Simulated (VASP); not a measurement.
# CoO (I4/mmm) in VASP: notebook

CoO is run at these levels: PBEsol+U; tasks: single point.

Everything below comes from runs of VASP 6.6.1. Logs are shortened: lines on timing, memory, paths and dates and some standing lists are left out, and cuts for length are marked.

### 1 The cell of the first run

It takes space group I4/mmm (No. 139, tetragonal). Conventional cell: a = 3.016 Å, b = 3.016 Å, c = 4.215 Å, α = 90.00°, β = 90.00°, γ = 90.00°. Co (site symmetry 4/mmm) has 6 O at 2.11 to 2.13 Å within 2.8 Å. Within 2.8 Å of O (site symmetry 4/mmm) lie 6 Co at 2.11 to 2.13 Å.

### 2 Single point, PBEsol+U, collinear spin, zero start

Input file INCAR:

```
ALGO     = Normal         # electronic algorithm
EDIFF    = 1E-6           # SCF threshold, eV
ENCUT    = 1340           # plane-wave cutoff, eV
GGA      = PS             # functional
GGA_COMPAT= False        
ISIF     = 2              # what is computed and relaxed
ISMEAR   = 0              # smearing method
ISPIN    = 2              # spin polarisation
LASPH    = True           # aspherical terms in the spheres
LCHARG   = False          # write CHGCAR
LDAU     = True           # DFT+U
LDAUJ    = 0.5 0        
LDAUL    = 2 -1           # shell
LDAUPRINT= 1            
LDAUTYPE = 1            
LDAUU    = 4 0            # U, eV
LMAXMIX  = 4              # l up to which the mixer works
LORBIT   = 11             # projections on sites
LREAL    = False          # projectors in reciprocal space
LWAVE    = False          # write WAVECAR
MAGMOM   = 0 0            # initial moments
NBANDS   = 22             # bands
NELM     = 200            # most SCF steps
NUPDOWN  = 0.0            # fixed moment
PREC     = Accurate       # precision mode
SIGMA    = 0.05           # smearing width, eV
```

Input file KPOINTS:

```
k-points
0
Gamma
  9 9 9
```

Input file POSCAR:

```
CoO
1.0
   -1.5080004400      1.5080004400      2.1072503600
    1.5080004400     -1.5080004400      2.1072503600
    1.5080004400      1.5080004400     -2.1072503600
Co O
1 1
Direct
    0.0000000000      0.0000000000      0.0000000000
    0.5000000000      0.5000000000      0.0000000000
```

Potentials or basis: VASP PAW PBE potentials, release 64 (Co_sv, O_h).

Command:

```console
$ cat potpaw_PBE.64/Co_sv/POTCAR potpaw_PBE.64/O_h/POTCAR > POTCAR
$ mpirun -np 1 vasp_std > vasp.out
```

OUTCAR:

```text
EDIFF = 1E-6
   ENCUT = 1340
   GGA = PS
   ISIF = 2
   ISMEAR = 0
   ISPIN = 2
   LASPH = True
   LORBIT = 11
   LREAL = False
   NELM = 200
   NUPDOWN = 0.0
   PREC = Accurate

 ion  position               nearest neighbor table
   1  0.000  0.000  0.000-
   2  0.500  0.500  0.000-

  LATTYP: Found a body centered tetragonal cell.
 ALAT       =     3.0160008800
 C/A-ratio  =     1.3973804676

  Lattice vectors:

 A1 = (  -1.5080004400,   1.5080004400,   2.1072503600)
 A2 = (   1.5080004400,  -1.5080004400,   2.1072503600)
 A3 = (   1.5080004400,   1.5080004400,  -2.1072503600)

Analysis of symmetry for initial positions (statically):
=====================================================================
 Subroutine PRICEL returns:
 Original cell was already a primitive cell.

 Routine SETGRP: Setting up the symmetry group for a
 body centered tetragonal supercell.

 Subroutine GETGRP returns: Found 16 space group operations
 (whereof 16 operations were pure point group operations)
 out of a pool of 16 trial point group operations.

The static configuration has the point symmetry D_4h.

Analysis of symmetry for dynamics (positions and initial velocities):
=====================================================================
 Subroutine PRICEL returns:
 Original cell was already a primitive cell.

 Routine SETGRP: Setting up the symmetry group for a
 body centered tetragonal supercell.

 Subroutine GETGRP returns: Found 16 space group operations
 (whereof 16 operations were pure point group operations)
 out of a pool of 16 trial point group operations.

The dynamic configuration has the point symmetry D_4h.

Analysis of structural, dynamic, and magnetic symmetry:
=====================================================================
 Subroutine PRICEL returns:
 Original cell was already a primitive cell.

 Routine SETGRP: Setting up the symmetry group for a
 body centered tetragonal supercell.

 Subroutine GETGRP returns: Found 16 space group operations
 (whereof 16 operations were pure point group operations)
 out of a pool of 16 trial point group operations.

The overall configuration has the point symmetry D_4h.

 Subroutine INISYM returns: Found 16 space group operations
 (whereof 16 operations are pure point group operations),
 and found     1 'primitive' translations

----------------------------------------------------------------------------------------

                                     Primitive cell

  volume of cell :      19.1681

  direct lattice vectors                    reciprocal lattice vectors
    -1.508000440  1.508000440  2.107250360     0.000000000  0.331564890  0.237276030
     1.508000440 -1.508000440  2.107250360     0.331564890  0.000000000  0.237276030
     1.508000440  1.508000440 -2.107250360     0.331564890  0.331564890  0.000000000

  length of vectors
     2.998105191  2.998105191  2.998105191     0.407719500  0.407719500  0.468903564

  position of ions in fractional coordinates (direct lattice)
     0.000000000  0.000000000  0.000000000
     0.500000000  0.500000000  0.000000000

  ion indices of the primitive-cell ions
   primitive index   ion index
                 1           1
                 2           2

----------------------------------------------------------------------------------------

 KPOINTS: k-points

Automatic generation of k-mesh.
 Grid dimensions read from file:
 generate k-points for:    9    9    9

 Generating k-lattice:
[... 62 lines left out ...]
   EDIFF  = 0.1E-05   stopping-criterion for ELM
   LREAL  =      F    real-space projection
   EDIFFG = 0.1E-04   stopping-criterion for IOM
   NSW    =      0    number of steps for IOM
   IBRION =     -1    ionic relax: 0-MD 1-quasi-New 2-CG
   NFREE  =      0    steps in history (QN), initial steepest desc. (CG)
   ISIF   =      2    stress and relaxation
   ISYM   =      2    0-nonsym 1-usesym 2-fastsym
   POTIM  = 0.5000    time-step for ionic-motion
   TEBEG  =    0.0;   TEEND  =   0.0 temperature during run
   PSTRESS=    0.0 pullay stress
   NELECT =      23.0000    total number of electrons
   NUPDOWN=       0.0000    fix difference up-down
   EMIN   =  10.00;   EMAX   =-10.00  energy-range for DOS
   EFERMI =   0.00;   METHOD = LEGACY
   ISMEAR =     0;   SIGMA  =   0.05  broadening in eV -4-tet -1-fermi 0-gaus
   EFERMI_NEDOS =   21; number of points for ismear=-14 and -15
   IALGO  =     38    algorithm
   IMIX   =      4    mixing-type and parameters
     AMIX     =   0.40;   BMIX     =  1.00
     AMIX_MAG =   1.60;   BMIX_MAG =  1.00
  volume/ion in A,a.u.               =       9.58        64.68
  Fermi-wavevector in a.u.,A,eV,Ry     =   1.739633  3.287431 41.175646  3.026325
  Thomas-Fermi vector in A             =   2.812437
   LORBIT       =     11    0 simple, 1 ext, 2 COOP (PROOUT), +10 PAW based schemes
 LDA+U is selected, type is set to LDAUTYPE =  1
   angular momentum for each species LDAUL =     2   -1
   U (eV)           for each species LDAUU =   4.0  0.0
   J (eV)           for each species LDAUJ =   0.5  0.0
   GGA     = PS    functional components
   LHFCALC =     F    Hartree Fock is set to
   AEXX    =    0.0000 exact exchange contribution
   IVDW    =     0    specifies the selected vdW correction
   LEPSILON=     F    determine dielectric tensor
   LRPA    =     F    only Hartree local field effects (RPA)
 spin polarized calculation
 Gauss-broadening in eV      SIGMA  =   0.05
  energy-cutoff  :     1340.00
  volume of cell :       19.17
 maximum number of plane-waves:      2161
   NGX = 17   NGY = 17   NGZ = 17

 number of electron      22.9999995 magnetization      -0.0000000

atom =   1  type =  1  l = 2

 onsite density matrix

spin component  1

  0.3665 -0.0000 -0.0000 -0.0000  0.0000
 -0.0000  0.9073 -0.0000 -0.0000  0.0000
 -0.0000 -0.0000  0.3421 -0.0000 -0.0000
 -0.0000 -0.0000 -0.0000  0.9073 -0.0000
  0.0000  0.0000 -0.0000 -0.0000  0.9063

spin component  2

  0.3662 -0.0000 -0.0000 -0.0000  0.0000
 -0.0000  0.9073 -0.0000 -0.0000  0.0000
 -0.0000 -0.0000  0.3424 -0.0000 -0.0000
 -0.0000 -0.0000 -0.0000  0.9073 -0.0000
  0.0000  0.0000 -0.0000 -0.0000  0.9063

 occupancies and eigenvectors

  o =  0.3421  v =  0.0000 -0.0000 -1.0000  0.0000 -0.0000  0.0000  0.0000  0.0000  0.0000  0.0000      0.0000  0.0000  0.0000  0.0000  0.0000  0.0000  0.0000  0.0000  0.0000  0.0000
  o =  0.3424  v =  0.0000  0.0000  0.0000  0.0000  0.0000  0.0000  0.0000  1.0000 -0.0000  0.0000      0.0000  0.0000  0.0000  0.0000  0.0000  0.0000  0.0000  0.0000  0.0000  0.0000
  o =  0.3662  v =  0.0000  0.0000  0.0000  0.0000  0.0000  1.0000  0.0000  0.0000  0.0000  0.0000      0.0000  0.0000  0.0000  0.0000  0.0000  0.0000  0.0000  0.0000  0.0000  0.0000
  o =  0.3665  v =  1.0000  0.0000  0.0000  0.0000  0.0000  0.0000  0.0000  0.0000  0.0000  0.0000      0.0000  0.0000  0.0000  0.0000  0.0000  0.0000  0.0000  0.0000  0.0000  0.0000
  o =  0.9063  v =  0.0000  0.0000 -0.0000 -0.0000 -1.0000  0.0000  0.0000  0.0000  0.0000  0.0000      0.0000  0.0000  0.0000  0.0000  0.0000  0.0000  0.0000  0.0000  0.0000  0.0000
  o =  0.9063  v =  0.0000  0.0000  0.0000  0.0000  0.0000  0.0000 -0.0000 -0.0000  0.0000  1.0000      0.0000  0.0000  0.0000  0.0000  0.0000  0.0000  0.0000  0.0000  0.0000  0.0000
  o =  0.9073  v =  0.0000 -0.7604  0.0000  0.6494 -0.0000  0.0000  0.0000  0.0000  0.0000  0.0000      0.0000  0.0000  0.0000  0.0000  0.0000  0.0000  0.0000  0.0000  0.0000  0.0000
  o =  0.9073  v =  0.0000 -0.6494  0.0000 -0.7604 -0.0000  0.0000  0.0000  0.0000  0.0000  0.0000      0.0000  0.0000  0.0000  0.0000  0.0000  0.0000  0.0000  0.0000  0.0000  0.0000
  o =  0.9073  v =  0.0000  0.0000  0.0000  0.0000  0.0000  0.0000  0.6908 -0.0000  0.7230  0.0000      0.0000  0.0000  0.0000  0.0000  0.0000  0.0000  0.0000  0.0000  0.0000  0.0000
  o =  0.9073  v =  0.0000  0.0000  0.0000  0.0000  0.0000  0.0000  0.7230 -0.0000 -0.6908  0.0000      0.0000  0.0000  0.0000  0.0000  0.0000  0.0000  0.0000  0.0000  0.0000  0.0000

 number of electron      22.9999995 magnetization       0.0000000

 Free energy of the ion-electron system (eV)
  ---------------------------------------------------
  ext. energy  EPLUGINS =         0.00000000
  ---------------------------------------------------
  free energy    TOTEN  =       -10.91407337 eV

  energy without entropy =      -10.91028412  energy(sigma->0) =      -10.91217875

 E-fermi :   9.4336     XC(G=0): -12.9794

 val. band max:        9.4284681215   @ k =  -0.4444   0.4444   0.0000
 cond. band min:       9.4369504002   @ k =   0.4444   0.4444  -0.0000
 fundamental gap:      0.0084822787
 Fermi energy:         9.4333454450

 spin component 1

 k-point     1 :       0.0000    0.0000    0.0000
  band No.  band energies     occupation
      1     -85.1536      1.00000
      2     -48.6348      1.00000
      3     -48.5667      1.00000
      4     -48.5666      1.00000
      5     -11.1606      1.00000
      6       5.7988      1.00000
[... 1193 lines left out ...]
     21      39.5817      0.00000
     22      40.7576      0.00000

 [... further k-points ...]

------------------------ aborting loop because EDIFF is reached ----------------------------------------

  FORCE on cell =-STRESS in cart. coord.  units (eV):
  Direction    XX          YY          ZZ          XY          YZ          ZX
  --------------------------------------------------------------------------------------
  -------------------------------------------------------------------------------------
  Total       -3.2158158     -3.2158158     -3.2916704      0.0000000      0.0000000      0.0000000
  in kB     -268.7959230   -268.7959230   -275.1362832      0.0000000      0.0000000      0.0000000
  external PRESSURE =    -270.9093764 kB  Pullay stress =       0.0000000 kB

 VOLUME and BASIS-vectors are now :
 -----------------------------------------------------------------------------
  energy-cutoff  :     1340.00
  volume of cell :       19.17
      direct lattice vectors                 reciprocal lattice vectors
    -1.508000440  1.508000440  2.107250360     0.000000000  0.331564890  0.237276030
     1.508000440 -1.508000440  2.107250360     0.331564890  0.000000000  0.237276030
     1.508000440  1.508000440 -2.107250360     0.331564890  0.331564890  0.000000000

 POSITION                                       TOTAL-FORCE (eV/Angst)
 -----------------------------------------------------------------------------------
      0.00000      0.00000      0.00000        -0.000000      0.000000      0.000000
      0.00000      0.00000      2.10725         0.000000     -0.000000     -0.000000
 -----------------------------------------------------------------------------------
    total drift:                                0.000000     -0.000000     -0.000000

  FREE ENERGIE OF THE ION-ELECTRON SYSTEM (eV)
  ---------------------------------------------------
  free  energy   TOTEN  =       -10.9140733729 eV

  energy  without entropy=      -10.9102841180  energy(sigma->0) =      -10.91217875

 total charge

# of ion       s       p       d       tot
------------------------------------------
    1        2.134   6.050   6.829  15.012
    2        1.034   2.262   0.000   3.295
--------------------------------------------------
tot          3.167   8.311   6.829  18.308

 magnetization (x)

# of ion       s       p       d       tot
------------------------------------------
    1       -0.000  -0.000   0.000   0.000
    2       -0.000  -0.000   0.000  -0.000
--------------------------------------------------
tot         -0.000  -0.000   0.000  -0.000
```

Wall time 4.3 min (1 thread of AMD EPYC 7R43 (Zen 3), shared host); peak memory 0.34 GiB.

Results:

```
Free energy                                           : -10.9141 eV
Pressure                                              : -27.1 GPa
Net moment                                            : 0.00 μB per cell
Valence electrons inside the program's atomic spheres : Co 15.01; O 3.29
```

Stress tensor (GPa, compression positive):
```
-26.88   0.00   0.00
  0.00 -26.88   0.00
  0.00   0.00 -27.51
```

Eigenvalues of the final occupation matrices:
| site | spin | trace | eigenvalues |
| --- | --- | --- | --- |
| site 1 d | 1 | 3.43 | 0.34 0.37 0.91 0.91 0.91 |
| site 1 d | 2 | 3.43 | 0.34 0.37 0.91 0.91 0.91 |

Caveat: the cell stands under tension; the PAW data sets were made with another functional, which shifts forces and pressure a little; the total moment is fixed, so each spin has its own Fermi level.

### 3 Single point, PBEsol+U, collinear spin, ferromagnetic start

Input file INCAR:

```
PREC = Accurate ; ENCUT = 1340
EDIFF = 1E-6 ; ISMEAR = 0
SIGMA = 0.05 ; LREAL = F
LASPH = T ; NELM = 200
ALGO = Normal ; ISIF = 2
LWAVE = F ; LCHARG = F
ISPIN = 2 ; MAGMOM = 3 0
LORBIT = 11 ; LMAXMIX = 4
LDAU = T ; LDAUTYPE = 1
LDAUL = 2 -1 ; LDAUU = 4 0
LDAUJ = 0.5 0 ; LDAUPRINT = 1
GGA = PS ; NBANDS = 22
GGA_COMPAT = F
```

Input file KPOINTS:

```
Automatic mesh
0
Gamma
  9 9 9
```

POSCAR is that of step 2.

Potentials or basis: VASP PAW PBE potentials, release 64 (Co_sv, O_h).

Command:

```console
$ cat potpaw_PBE.64/Co_sv/POTCAR potpaw_PBE.64/O_h/POTCAR > POTCAR
$ mpirun -np 1 vasp_std > vasp.out
```

It took 1.9 min on 1 thread of Intel Xeon 6975P-C (Granite Rapids), shared host; peak memory 0.37 GiB.

Results (log left out):

```yaml
Free_energy: -12.0761 eV
Pressure: -6.7 GPa
Band_gap_on_the_k_mesh: zero (filled and empty bands overlap)
Net_moment: 3.00 μB per cell
Site_moments: Co +2.69; O +0.19 μB
Valence_electrons_inside_the_program's_atomic_spheres: Co 14.88; O 3.33
```

Stress tensor (GPa, compression positive):
```
 -3.85   0.00   0.00
  0.00  -3.85   0.00
  0.00   0.00 -12.44
```

Levels at points of the mesh, in eV from the Fermi level:
Spin up:
| k point | band 11 | band 12 | band 13 | band 14 | band 15 | band 16 |
| --- | --- | --- | --- | --- | --- | --- |
| (0.00, 0.00, 0.00) | -3.04 | -2.90 | -2.90 | 0.99 | 16.60 | 17.40 |
Spin down:
| k point | band 6 | band 7 | band 8 | band 9 | band 10 | band 11 | band 12 | band 13 | band 14 | band 15 |
| --- | --- | --- | --- | --- | --- | --- | --- | --- | --- | --- |
| (0.00, 0.00, 0.00) | -2.54 | -2.44 | -2.44 | -2.41 | -1.07 | -1.07 | 0.91 | 1.51 | 1.78 | 16.48 |

Eigenvalues of the final occupation matrices:
```csv
site,spin,trace,eigenvalues
site 1 d,1,4.68,0.92 0.93 0.93 0.95 0.96
site 1 d,2,2.01,0.09 0.11 0.45 0.45 0.91
```

Caveat: the stress differs along the axes, from -12 to -4 GPa; the PAW data sets were made with another functional, which shifts forces and pressure a little; a cell with one magnetic atom can't hold antiferromagnetic order, which such compounds often take.
